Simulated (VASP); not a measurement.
As, 2 atoms in the cell. The cell holds a sheet with vacuum, 2 atoms: a = 3.605 Å, b = 3.605 Å, c = 26.600 Å, α = 90.00°, β = 90.00°, γ = 120.00°. 

- Program: VASP 6.6.1
- Task: single point
- Functional: PBE
- Potentials or basis: VASP PAW PBE potentials, release 64 (As)
- Cutoff: 400 eV
- k mesh: 12 × 12 × 1
- Occupations: gaussian, width 0.03 eV
- Spin: no spin polarisation
- Dipole correction: yes
- Further INCAR settings: ALGO = Normal; EDIFF = 1e-06; NBANDS = 12; NELMDL = -8

Potentials or basis: VASP PAW PBE potentials, release 64 (As).

The run is started by

```console
$ cat potpaw_PBE.64/As/POTCAR > POTCAR
$ mpirun -np 1 vasp_std > vasp.out
```

Hardware: 1 thread of Intel Xeon 8481C, with other jobs on the host.

Estimate the wall time of this run.

It took 55 s on 1 thread of Intel Xeon 8481C (shared host), peak memory 0.3 GiB. Counts: scf iterations 21, k points 19.
